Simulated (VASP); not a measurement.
# GaN (P6_3/mmc) in VASP: single point with r2SCAN

Aim: the single point of GaN with r2SCAN.

All numbers are computed with VASP 6.6.1; they aren't measurements. Logs are shortened: lines on timing, memory, paths and dates and some standing lists are left out, and cuts for length are marked.

## (1) The cell of the first run

Symmetry: P6_3/mmc, No. 194, hexagonal system. The conventional cell has a = 3.183 Å, b = 3.183 Å, c = 5.184 Å, α = 90.00°, β = 90.00°, γ = 120.00°. Ga (site symmetry -6m2) has 3 N at 1.84 Å within 2.4 Å. Within 2.4 Å of N (site symmetry -6m2) lie 3 Ga at 1.84 Å.

## (2) Single point, r2SCAN (atoms moved along the polar distortion)

The input, POSCAR:

```
GaN
1.0
    3.1831704293      0.0000000000      0.0000000000
   -1.5915852147      2.7567064564      0.0000000000
    0.0000000000      0.0000000000      5.1837795818
Ga N
2 2
Direct
    0.3333333333      0.6666666667     -0.0615000000
    0.6666666667      0.3333333333      0.4385000000
    0.3333333333      0.6666666667      0.4385000000
    0.6666666667      0.3333333333      0.9385000000
```

The input, INCAR.step1:

```
ALGO = Normal ; EDIFF = 1E-4
ENCUT = 520 ; GGA = PE
ISMEAR = 0 ; LASPH = True
LCHARG = False ; LREAL = False
LWAVE = True ; NBANDS = 26
NELM = 60 ; PREC = Accurate
SIGMA = 0.01
```

The input, INCAR.step2:

```
ALGO = Normal ; EDIFF = 1E-6
ENCUT = 520 ; ISIF = 2
ISMEAR = 0 ; ISTART = 1
LASPH = True ; LCHARG = True
LELF = True ; LMIXTAU = True
LREAL = False ; LVHAR = True
LWAVE = False ; METAGGA = R2SCAN
NBANDS = 26 ; NELM = 60
PREC = Accurate ; SIGMA = 0.01
```

The input, KPOINTS:

```
k-points
0
Gamma
  15 15 8
```

Potentials or basis: VASP PAW PBE potentials, release 64 (Ga_d, N).

Command:

```sh
$ cat potpaw_PBE.64/Ga_d/POTCAR potpaw_PBE.64/N/POTCAR > POTCAR
$ cp INCAR.step1 INCAR
$ mpirun -np 1 vasp_std > vasp.out
$ cp INCAR.step2 INCAR
$ mpirun -np 1 vasp_std > vasp.out
```

OUTCAR:

```text
EDIFF = 1E-6
   ENCUT = 520
   ISIF = 2
   ISMEAR = 0
   ISTART = 1
   LASPH = True
   LREAL = False
   METAGGA = R2SCAN
   NELM = 60
   PREC = Accurate

 ion  position               nearest neighbor table
   1  0.333  0.667  0.938-   4 1.84   4 1.84   4 1.84
   2  0.667  0.333  0.438-   3 1.84   3 1.84   3 1.84
   3  0.333  0.667  0.438-   2 1.84   2 1.84   2 1.84
   4  0.667  0.333  0.938-   1 1.84   1 1.84   1 1.84

  LATTYP: Found a hexagonal cell.
 ALAT       =     3.1831704293
 C/A-ratio  =     1.6284957708

  Lattice vectors:

 A1 = (   3.1831704293,   0.0000000000,   0.0000000000)
 A2 = (  -1.5915852147,   2.7567064564,   0.0000000000)
 A3 = (   0.0000000000,   0.0000000000,   5.1837795818)

Analysis of symmetry for initial positions (statically):
=====================================================================
 Subroutine PRICEL returns:
 Original cell was already a primitive cell.

 Routine SETGRP: Setting up the symmetry group for a
 hexagonal supercell.

 Subroutine GETGRP returns: Found 24 space group operations
 (whereof  6 operations were pure point group operations)
 out of a pool of 24 trial point group operations.

The static configuration has the point symmetry C_3v.
 The point group associated with its full space group is D_6h.

Analysis of symmetry for dynamics (positions and initial velocities):
=====================================================================
 Subroutine PRICEL returns:
 Original cell was already a primitive cell.

 Routine SETGRP: Setting up the symmetry group for a
 hexagonal supercell.

 Subroutine GETGRP returns: Found 24 space group operations
 (whereof  6 operations were pure point group operations)
 out of a pool of 24 trial point group operations.

The dynamic configuration has the point symmetry C_3v.
 The point group associated with its full space group is D_6h.

 Subroutine INISYM returns: Found 24 space group operations
 (whereof  6 operations are pure point group operations),
 and found     1 'primitive' translations

----------------------------------------------------------------------------------------

                                     Primitive cell

  volume of cell :      45.4880

  direct lattice vectors                    reciprocal lattice vectors
     3.183170429  0.000000000  0.000000000     0.314152202  0.181375858  0.000000000
    -1.591585215  2.756706456  0.000000000     0.000000000  0.362751717  0.000000000
     0.000000000  0.000000000  5.183779582     0.000000000  0.000000000  0.192909437

  length of vectors
     3.183170429  3.183170429  5.183779582     0.362751717  0.362751717  0.192909437

  position of ions in fractional coordinates (direct lattice)
     0.333333333  0.666666667  0.938500000
     0.666666667  0.333333333  0.438500000
     0.333333333  0.666666667  0.438500000
     0.666666667  0.333333333  0.938500000

  ion indices of the primitive-cell ions
   primitive index   ion index
                 1           1
                 2           2
                 3           3
                 4           4

----------------------------------------------------------------------------------------

 KPOINTS: k-points

Automatic generation of k-mesh.
 Grid dimensions read from file:
 generate k-points for:   15   15    8

 Generating k-lattice:

  Cartesian coordinates                     Fractional coordinates (reciprocal lattice)
     0.020943480  0.012091724  0.000000000     0.066666667 -0.000000000  0.000000000
     0.000000000  0.024183448  0.000000000     0.000000000  0.066666667  0.000000000
     0.000000000  0.000000000  0.024113680     0.000000000  0.000000000  0.125000000

  Length of vectors
     0.024183448  0.024183448  0.024113680

  Shift w.r.t. Gamma in fractional coordinates (k-lattice)
     0.000000000  0.000000000  0.000000000

 Subroutine IBZKPT returns following result:
 ===========================================

 Found    135 irreducible k-points:

 Following reciprocal coordinates:
            Coordinates               Weight
  0.000000  0.000000  0.000000      1.000000
  0.066667  0.000000  0.000000      6.000000
  0.133333  0.000000  0.000000      6.000000
  0.200000  0.000000  0.000000      6.000000
  0.266667  0.000000  0.000000      6.000000
  0.333333  0.000000  0.000000      6.000000
[... 16 lines left out ...]
  0.333333  0.200000  0.000000     12.000000
  0.400000  0.200000  0.000000      6.000000
 [... further k-points ...]
   k-points           NKPTS =    135   k-points in BZ     NKDIM =    135   number of bands    NBANDS=     26
   number of dos      NEDOS =    301   number of ions     NIONS =      4
   total plane-waves  NPLWV =  23040
   dimension x,y,z NGX =    24 NGY =   24 NGZ =   40
   dimension x,y,z NGXF=    48 NGYF=   48 NGZF=   80
   ions per type =               2   2
   NGX,Y,Z   is equivalent  to a cutoff of  12.53, 12.53, 12.83 a.u.
   NGXF,Y,Z  is equivalent  to a cutoff of  25.07, 25.07, 25.66 a.u.
 SYSTEM =  unknown system
   PREC   = accura    normal or accurate (medium, high low for compatibility)
   ISTART =      1    job   : 0-new  1-cont  2-samecut
   ICHARG =      0    charge: 1-file 2-atom 10-const
   ISPIN  =      1    spin polarized calculation?
   LNONCOLLINEAR =      F non collinear calculations
   LSORBIT =      F    spin-orbit coupling
   LASPH  =      T    aspherical Exc in radial PAW
   ENCUT  =  520.0 eV  38.22 Ry    6.18 a.u.   5.92  5.92  9.64*2*pi/ulx,y,z
   NELM   =     60;   NELMIN=  2; NELMDL=  0     # of ELM steps
   EDIFF  = 0.1E-05   stopping-criterion for ELM
   LREAL  =      F    real-space projection
   EDIFFG = 0.1E-04   stopping-criterion for IOM
   NSW    =      0    number of steps for IOM
   IBRION =     -1    ionic relax: 0-MD 1-quasi-New 2-CG
   NFREE  =      0    steps in history (QN), initial steepest desc. (CG)
   ISIF   =      2    stress and relaxation
   ISYM   =      2    0-nonsym 1-usesym 2-fastsym
   POTIM  = 0.5000    time-step for ionic-motion
   TEBEG  =    0.0;   TEEND  =   0.0 temperature during run
   PSTRESS=    0.0 pullay stress
   NELECT =      36.0000    total number of electrons
   NUPDOWN=      -1.0000    fix difference up-down
   EMIN   =  10.00;   EMAX   =-10.00  energy-range for DOS
   EFERMI =   0.00;   METHOD = LEGACY
   ISMEAR =     0;   SIGMA  =   0.01  broadening in eV -4-tet -1-fermi 0-gaus
   EFERMI_NEDOS =   21; number of points for ismear=-14 and -15
   IALGO  =     38    algorithm
   IMIX   =      4    mixing-type and parameters
     AMIX     =   0.40;   BMIX     =  1.00
     AMIX_MAG =   1.60;   BMIX_MAG =  1.00
  volume/ion in A,a.u.               =      11.37        76.74
  Fermi-wavevector in a.u.,A,eV,Ry     =   1.514293  2.861600 31.199307  2.293084
  Thomas-Fermi vector in A             =   2.623970
   LORBIT       =      0    0 simple, 1 ext, 2 COOP (PROOUT), +10 PAW based schemes
   METAGGA = R2SCAN    functional components
   LHFCALC =     F    Hartree Fock is set to
   AEXX    =    0.0000 exact exchange contribution
   IVDW    =     0    specifies the selected vdW correction
   LEPSILON=     F    determine dielectric tensor
   LRPA    =     F    only Hartree local field effects (RPA)
 non-spin polarized calculation
 Gauss-broadening in eV      SIGMA  =   0.01
  energy-cutoff  :      520.00
  volume of cell :       45.49
 maximum number of plane-waves:      1248
 NGX is ok and might be reduce to    24

 number of electron      35.9999992 magnetization

 Free energy of the ion-electron system (eV)
  ---------------------------------------------------
  ext. energy  EPLUGINS =         0.00000000
  ---------------------------------------------------
  free energy    TOTEN  =       -42.62433580 eV

  energy without entropy =      -42.62433580  energy(sigma->0) =      -42.62433580

 E-fermi :   5.3510     XC(G=0): -12.6301

 val. band max:        5.3087099257   @ k =   0.0667   0.0000   0.0000
 cond. band min:       7.6944864208   @ k =   0.0000   0.0000   0.0000
 fundamental gap:      2.3857764951
 Fermi energy:         5.3510227901

 k-point     1 :       0.0000    0.0000    0.0000
  band No.  band energies     occupation
      1     -12.0503      2.00000
      2     -11.2375      2.00000
      3      -8.9522      2.00000
      4      -8.9522      2.00000
      5      -8.9480      2.00000
      6      -8.9480      2.00000
[... 18 lines left out ...]
     25      17.1873      0.00000
     26      17.8473      0.00000

 k-point     2 :       0.0667    0.0000    0.0000
  band No.  band energies     occupation
      1     -12.0015      2.00000
      2     -11.2096      2.00000
      3      -8.9540      2.00000
      4      -8.9442      2.00000
      5      -8.9374      2.00000
      6      -8.9337      2.00000
[... 18 lines left out ...]
     25      17.3778      0.00000
     26      17.4441      0.00000

 k-point     3 :       0.1333    0.0000    0.0000
  band No.  band energies     occupation
      1     -11.8620      2.00000
      2     -11.1327      2.00000
      3      -8.9540      2.00000
      4      -8.9302      2.00000
      5      -8.8948      2.00000
      6      -8.8928      2.00000
[... 18 lines left out ...]
     25      16.5301      0.00000
     26      17.9226      0.00000

 k-point     4 :       0.2000    0.0000    0.0000
  band No.  band energies     occupation
      1     -11.6536      2.00000
      2     -11.0255      2.00000
      3      -8.9411      2.00000
      4      -8.8995      2.00000
      5      -8.8319      2.00000
      6      -8.8303      2.00000
[... 18 lines left out ...]
     25      17.4016      0.00000
     26      18.7599      0.00000
[... 496 lines left out ...]
      1     -10.9706      2.00000
      2     -10.7425      2.00000
      3      -8.8527      2.00000
      4      -8.7956      2.00000
      5      -8.7451      2.00000
      6      -8.7206      2.00000
[... 18 lines left out ...]
     25      16.3650      0.00000
     26      19.8828      0.00000

 k-point    23 :       0.3333    0.2000    0.0000
  band No.  band energies     occupation
      1     -10.8610      2.00000
      2     -10.7157      2.00000
      3      -8.8227      2.00000
      4      -8.7620      2.00000
      5      -8.7592      2.00000
      6      -8.7159      2.00000
[... 18 lines left out ...]
     25      17.1858      0.00000
     26      19.7198      0.00000

 k-point    24 :       0.4000    0.2000    0.0000
  band No.  band energies     occupation
      1     -10.8202      2.00000
      2     -10.7106      2.00000
      3      -8.8109      2.00000
      4      -8.7678      2.00000
      5      -8.7430      2.00000
      6      -8.7058      2.00000
[... 18 lines left out ...]
     25      17.6830      0.00000
     26      19.4941      0.00000

 [... further k-points ...]

------------------------ aborting loop because EDIFF is reached ----------------------------------------

  FORCE on cell =-STRESS in cart. coord.  units (eV):
  Direction    XX          YY          ZZ          XY          YZ          ZX
  --------------------------------------------------------------------------------------
  -------------------------------------------------------------------------------------
  Total        5.0893561      5.0893561     -0.2278196     -0.0000000     -0.0000000      0.0000000
  in kB      179.2571474    179.2571474     -8.0242538     -0.0000000     -0.0000000      0.0000000
  external PRESSURE =     116.8300137 kB  Pullay stress =       0.0000000 kB

 VOLUME and BASIS-vectors are now :
 -----------------------------------------------------------------------------
  energy-cutoff  :      520.00
  volume of cell :       45.49
      direct lattice vectors                 reciprocal lattice vectors
     3.183170429  0.000000000  0.000000000     0.314152202  0.181375858  0.000000000
    -1.591585215  2.756706456  0.000000000     0.000000000  0.362751717  0.000000000
     0.000000000  0.000000000  5.183779582     0.000000000  0.000000000  0.192909437

 POSITION                                       TOTAL-FORCE (eV/Angst)
 -----------------------------------------------------------------------------------
     -0.00000      1.83780      4.86498        -0.000000      0.000000     -0.000000
      1.59159      0.91890      2.27309         0.000000     -0.000000      0.000000
     -0.00000      1.83780      2.27309        -0.000000      0.000000     -0.000000
      1.59159      0.91890      4.86498         0.000000     -0.000000     -0.000000
 -----------------------------------------------------------------------------------
    total drift:                               -0.000000     -0.000000      0.000153

  FREE ENERGIE OF THE ION-ELECTRON SYSTEM (eV)
  ---------------------------------------------------
  free  energy   TOTEN  =       -42.6243358007 eV

  energy  without entropy=      -42.6243358007  energy(sigma->0) =      -42.62433580
```

It took 8.5 min on 1 thread of Oxide Virtual Turin-like, shared host; peak memory 0.23 GiB.

What came out:

```yaml
Free_energy: -42.6243 eV
Pressure: 11.7 GPa
Band_gap_on_the_k_mesh: 2.39 eV
```

Stress tensor (GPa, compression positive):
```
17.93  0.00  0.00
 0.00 17.93  0.00
 0.00  0.00 -0.80
```

Caveat: the cell differs from its parent crystal (atoms moved along the polar distortion); the stress differs along the axes, from -1 to 18 GPa; the PAW data sets were made with another functional, which shifts forces and pressure a little. A k mesh can miss the band edges.
